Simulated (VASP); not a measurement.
# LaPtSO (P1) in VASP: relaxation of cell and atoms with LDA

Aim: the relaxation of cell and atoms of LaPtSO with LDA.

Everything below comes from runs of VASP 6.6.1. Logs are shortened: lines on timing, memory, paths and dates and some standing lists are left out, and cuts for length are marked.

### 1 The cell of the first run

The typed cell holds 8 atoms: a = 3.967 Å, b = 4.020 Å, c = 8.570 Å, α = 90.77°, β = 89.84°, γ = 90.01°.

### 2 Relaxation of cell and atoms, LDA, target pressure 5 GPa, at which the enthalpy is minimised

INCAR reads:

```
SYSTEM = LaPtSO
PREC     = Accurate       ! precision mode
ENCUT    = 600            ! plane-wave cutoff, eV
EDIFF    = 1E-6           ! SCF threshold, eV
ISMEAR   = -1             ! smearing method
SIGMA    = 0.0636         ! smearing width, eV
LREAL    = .FALSE.        ! projectors in reciprocal space
LASPH    = .TRUE.         ! aspherical terms in the spheres
NELM     = 100            ! most SCF steps
ALGO     = Normal         ! electronic algorithm
ISIF     = 3              ! what is computed and relaxed
LWAVE    = .FALSE.        ! write WAVECAR
LCHARG   = .FALSE.        ! write CHGCAR
GGA      = CA             ! functional
IBRION   = 2              ! ionic algorithm
NSW      = 60             ! ionic steps
EDIFFG   = -0.03          ! ionic threshold
PSTRESS  = 50.0
```

KPOINTS reads:

```
Automatic mesh
0
G
  5 5 2
  0 0 0
```

POSCAR reads:

```
LaPtSO
1.0
    3.9673688200     -0.0003970900      0.0053114900
   -0.0003970900      4.0201608000     -0.0262741200
    0.0118538700     -0.0586397000      8.5700328900
Pt O S La
2 2 2 2
Direct
    0.7480320000      0.2452610000      0.5016580000
    0.2303330000      0.7612370000      0.5011460000
    0.7543360000      0.2440840000      0.0035620000
    0.2501220000      0.7535480000      0.0016130000
    0.2498850000      0.2455000000      0.6929280000
    0.7434660000      0.7416480000      0.3080680000
    0.2571460000      0.2518960000      0.1304050000
    0.7553140000      0.7473270000      0.8647760000
```

Potentials or basis: VASP PAW LDA potentials, release 64 (Pt, O, S, La).

Launch:

```sh
$ cat potpaw_LDA.64/Pt/POTCAR potpaw_LDA.64/O/POTCAR potpaw_LDA.64/S/POTCAR potpaw_LDA.64/La/POTCAR > POTCAR
$ mpirun -np 1 vasp_std > vasp.out
```

OUTCAR:

```text
SYSTEM = LaPtSO
   PREC = Accurate
   ENCUT = 600
   EDIFF = 1E-6
   ISMEAR = -1
   LREAL = .FALSE.
   LASPH = .TRUE.
   NELM = 100
   ISIF = 3
   GGA = CA
   IBRION = 2
   NSW = 60
   EDIFFG = -0.03
   PSTRESS = 50.0

 ion  position               nearest neighbor table
   1  0.748  0.245  0.502-   5 2.56   5 2.58   6 2.60   6 2.61   2 2.73   2 2.82   2 2.83   2 2.92

   2  0.230  0.761  0.501-   5 2.53   6 2.55   6 2.62   5 2.66   1 2.73   1 2.82   1 2.83   1 2.92

   3  0.754  0.244  0.004-   7 2.25   7 2.27   8 2.31   8 2.36
   4  0.250  0.754  0.002-   7 2.27   8 2.29   7 2.31   8 2.32
   5  0.250  0.245  0.693-   2 2.53   1 2.56   1 2.58   2 2.66   8 3.16   8 3.18   8 3.19   8 3.21

   6  0.743  0.742  0.308-   2 2.55   1 2.60   1 2.61   2 2.62   7 3.14   7 3.20   7 3.22
   7  0.257  0.252  0.130-   3 2.25   3 2.27   4 2.27   4 2.31   6 3.14   6 3.20   6 3.22   8 3.61
                             8 3.63   8 3.63   8 3.64
   8  0.755  0.747  0.865-   4 2.29   3 2.31   4 2.32   3 2.36   5 3.16   5 3.18   5 3.19   5 3.21
                             7 3.61   7 3.63   7 3.63   7 3.64

  LATTYP: Found a triclinic cell.
 ALAT       =    11.8297184859
 B/A-ratio  =     0.3398429711
 C/A-ratio  =     0.3353733565
 COS(alpha) =     0.0002076088
 COS(beta)  =     0.0021135334
 COS(gamma) =     0.6893775199

  Lattice vectors:

 A1 = (   0.0126480500,  -8.0989613000,   8.6225811300)
 A2 = (   0.0003970900,  -4.0201608000,   0.0262741200)
 A3 = (   3.9673688200,  -0.0003970900,   0.0053114900)

Analysis of symmetry for initial positions (statically):
=====================================================================
 Subroutine PRICEL returns:
 Original cell was already a primitive cell.

 Routine SETGRP: Setting up the symmetry group for a
 triclinic supercell.

 Subroutine GETGRP returns: Found  1 space group operations
 (whereof  1 operations were pure point group operations)
 out of a pool of  2 trial point group operations.

The static configuration has the point symmetry C_1 .

Analysis of symmetry for dynamics (positions and initial velocities):
=====================================================================
 Subroutine PRICEL returns:
 Original cell was already a primitive cell.

 Routine SETGRP: Setting up the symmetry group for a
 triclinic supercell.

 Subroutine GETGRP returns: Found  1 space group operations
 (whereof  1 operations were pure point group operations)
 out of a pool of  2 trial point group operations.

The dynamic configuration has the point symmetry C_1 .

 Subroutine INISYM returns: Found  1 space group operations
[... 121 lines left out ...]
   NUPDOWN=      -1.0000    fix difference up-down
   EMIN   =  10.00;   EMAX   =-10.00  energy-range for DOS
   EFERMI =   0.00;   METHOD = LEGACY
   ISMEAR =    -1;   SIGMA  =   0.06  broadening in eV -4-tet -1-fermi 0-gaus
   EFERMI_NEDOS =   21; number of points for ismear=-14 and -15
   IALGO  =     38    algorithm
   IMIX   =      4    mixing-type and parameters
     AMIX     =   0.40;   BMIX     =  1.00
     AMIX_MAG =   1.60;   BMIX_MAG =  1.00
  volume/ion in A,a.u.               =      17.09       115.30
  Fermi-wavevector in a.u.,A,eV,Ry     =   1.284360  2.427088 22.443902  1.649580
  Thomas-Fermi vector in A             =   2.416558
   LORBIT       =      0    0 simple, 1 ext, 2 COOP (PROOUT), +10 PAW based schemes
   GGA     = CA    functional components
   LHFCALC =     F    Hartree Fock is set to
   AEXX    =    0.0000 exact exchange contribution
   IVDW    =     0    specifies the selected vdW correction
   LEPSILON=     F    determine dielectric tensor
   LRPA    =     F    only Hartree local field effects (RPA)
 conjugate gradient relaxation of ions
 non-spin polarized calculation
  energy-cutoff  :      600.00
  volume of cell :      136.68
 maximum number of plane-waves:      4595
   NGX = 15   NGY = 17   NGZ = 35

--------------------------------------- Ionic step        1  -------------------------------------------

 number of electron      66.0000000 magnetization

 Free energy of the ion-electron system (eV)
  ---------------------------------------------------
  ext. energy  EPLUGINS =         0.00000000
  ---------------------------------------------------
  free energy    TOTEN  =       -61.55042722 eV

  energy without entropy =      -61.43103033  energy(sigma->0) =      -61.49072878

------------------------ aborting loop because EDIFF is reached ----------------------------------------

  FORCE on cell =-STRESS in cart. coord.  units (eV):
  Direction    XX          YY          ZZ          XY          YZ          ZX
  --------------------------------------------------------------------------------------
  -------------------------------------------------------------------------------------
  Total       -0.9841196     -2.3883784     -1.5700370     -0.1370999      0.5747594     -0.0696218
  in kB      -11.5358663    -27.9966102    -18.4039992     -1.6070877      6.7373386     -0.8161079
  external PRESSURE =     -69.3121586 kB  Pullay stress =      50.0000000 kB
[... 31 lines left out ...]
--------------------------------------- Ionic step        2  -------------------------------------------

 number of electron      66.0000004 magnetization

 E-fermi :  10.0220     XC(G=0): -12.1121

 val. band max:       10.0216862526   @ k =   0.2000   0.2000   0.5000
 cond. band min:      10.0229316051   @ k =  -0.4000   0.4000   0.5000
 fundamental gap:      0.0012453525
 Fermi energy:        10.0219896639

 k-point     1 :       0.0000    0.0000    0.0000
  band No.  band energies     occupation
      1     -21.1080      2.00000
      2     -20.6895      2.00000
      3      -9.1811      2.00000
      4      -7.6660      2.00000
      5      -5.2279      2.00000
      6      -5.2139      2.00000
[... 1082 lines left out ...]
  energy  without entropy=      -61.6021283870  energy(sigma->0) =      -61.65194687

  enthalpy is  TOTEN    =       -57.8033197968 eV   P V=        3.8984455590

[... ionic steps 4 to 45 ...]

--------------------------------------- Ionic step       46  -------------------------------------------

 number of electron      65.9999987 magnetization

------------------------ aborting loop because EDIFF is reached ----------------------------------------
[... 83 lines left out ...]
--------------------------------------- Ionic step       48  -------------------------------------------

 number of electron      65.9999987 magnetization

 Free energy of the ion-electron system (eV)
  ---------------------------------------------------
  ext. energy  EPLUGINS =         0.00000000
  ---------------------------------------------------
  free energy    TOTEN  =       -63.45236918 eV

  energy without entropy =      -63.42772661  energy(sigma->0) =      -63.44004790

 E-fermi :   8.3179     XC(G=0): -11.6843

 val. band max:        8.2878494153   @ k =   0.0000   0.0000   0.0000
 cond. band min:       8.3508584295   @ k =  -0.2000   0.4000  -0.0000
 fundamental gap:      0.0630090143
 Fermi energy:         8.3178861779

 k-point     1 :       0.0000    0.0000    0.0000
  band No.  band energies     occupation
      1     -22.4000      2.00000
      2     -22.1087      2.00000
      3     -10.0673      2.00000
      4      -8.4549      2.00000
      5      -6.4150      2.00000
      6      -6.3870      2.00000
[... 1038 lines left out ...]
  energy  without entropy=      -63.4277266102  energy(sigma->0) =      -63.44004790

  enthalpy is  TOTEN    =       -59.3138653715 eV   P V=        4.1385038127

 reached required accuracy - stopping structural energy minimisation
```

OSZICAR:

```text
N       E                     dE             d eps       ncg     rms          rms(c)
DAV:   1     0.743881742955E+03    0.74388E+03   -0.29330E+04  2083   0.278E+03
DAV:   2     0.144374674963E+03   -0.59951E+03   -0.56550E+03  2300   0.492E+02
DAV:   3    -0.380540186109E+02   -0.18243E+03   -0.17791E+03  3218   0.242E+02
DAV:   4    -0.646507324473E+02   -0.26597E+02   -0.25652E+02  3572   0.902E+01
[... 515 lines left out ...]
DAV:   1    -0.634522548206E+02   -0.21443E-02   -0.59042E-02  2762   0.145E+00    0.106E-01
DAV:   2    -0.634523941465E+02   -0.13933E-03   -0.36182E-03  3184   0.469E-01    0.468E-02
DAV:   3    -0.634523792983E+02    0.14848E-04   -0.18940E-04  3888   0.118E-01    0.259E-02
DAV:   4    -0.634523694847E+02    0.98136E-05   -0.35744E-05  3456   0.403E-02    0.112E-02
DAV:   5    -0.634523691842E+02    0.30055E-06   -0.64252E-06  2736   0.195E-02
  48 F= -.59313865E+02 E0= -.59301544E+02  d E =-.477074E-03
```

Run time: 61 min. Hardware: 1 thread of AMD EPYC 9R45 (Zen 5), shared host; peak memory 0.35 GiB.

Results:

```
Free energy                                                : -63.4524 eV
Relaxed volume                                             : 16.58 Å³/atom
Relaxed cell                                               : a = 3.907 Å, b = 3.908 Å, c = 8.686 Å, α = 90.07°, β = 89.90°, γ = 88.89°
Space group after relaxing (to 0.1 Å)                      : Cmme (No. 67)
Energy change on relaxing (the run minimises the enthalpy) : -237.7 meV/atom
Ionic steps                                                : 48
Pressure after relaxing                                    : 4.9 GPa
Largest force after relaxing                               : 0.025 eV/Å
Band gap on the k mesh                                     : zero (bands 33 and 34 overlap by 1.41 eV)
```

Forces on the atoms (eV/Å):
```
Pt  -0.004 -0.023  0.003
Pt   0.000  0.017  0.003
O    0.010  0.008  0.000
O   -0.004 -0.016  0.005
S   -0.013  0.019 -0.010
S   -0.005 -0.011  0.012
La   0.004 -0.008 -0.018
La   0.012  0.014  0.005
```

Step by step:
```
step  energy change (eV)  largest force (eV/Å)  pressure (GPa)  volume (Å³)
   1              0.0000                2.5235           -1.93       136.68
   3             -0.1513                1.9643            9.73       124.92
   5             -0.3451                0.4015            5.54       125.84
   7             -0.4128                0.3168            3.56       127.46
   9             -0.4174                0.5125            4.83       126.87
  11             -0.4092                0.7152            6.08       126.35
  13             -0.4395                0.8802            6.37       126.44
  15             -0.4704                1.4418            8.94       126.82
  17             -0.5297                1.1954            7.05       127.15
  19             -0.7184                1.7974            3.18       131.69
  21             -0.7485                1.4576            4.08       130.31
  23             -1.0748                0.8641            1.91       133.05
  25             -1.0790                0.9548            7.63       129.81
  27             -1.3989                1.1449            7.20       131.73
  29             -1.7033                0.8108            1.37       136.27
  31             -1.7471                0.8113            5.92       133.30
  33             -1.8534                0.6963            5.21       133.17
  35             -1.9059                0.2319            3.82       133.57
  37             -1.8767                0.2281            5.71       132.14
  39             -1.8969                0.0864            4.98       132.58
  41             -1.8997                0.0761            4.77       132.62
  43             -1.8891                0.0474            5.29       132.25
  45             -1.8951                0.0486            5.09       132.41
  47             -1.8997                0.0330            4.94       132.54
  48             -1.9019                0.0253            4.87       132.61
```

Final structure:
```
Pt O S La
1.0
     3.90722    0.03783    0.00566
     0.03777    3.90773   -0.00096
     0.00315   -0.00818    8.68624
Pt O S La
2 2 2 2
Direct
  0.56157 0.43675 0.50051
  0.06152 0.93608 0.50048
  0.81040 0.18599 0.00059
  0.31077 0.68679 0.00052
  0.31286 0.18451 0.70636
  0.81024 0.68801 0.29444
  0.31005 0.18720 0.14460
  0.81122 0.68517 0.85665
```

Levels at points of the mesh, in eV from the Fermi level:
```csv
k point,band 31,band 32,band 33,band 34,band 35,band 36
"(0.00, 0.00, 0.00)",-0.24,-0.03,0.87,1.58,1.70,1.83
"(0.00, 0.00, 0.50)",-0.24,0.26,0.87,1.83,1.85,2.48
```

Caveat: the k points lie up to 0.36 Å⁻¹ apart in the final cell, too coarse for converged energies and pressures of a metal; the cell is relaxed towards a set pressure, so the run minimises the enthalpy, not the energy; spin-orbit coupling is left out, which moves the levels of the heavy elements.
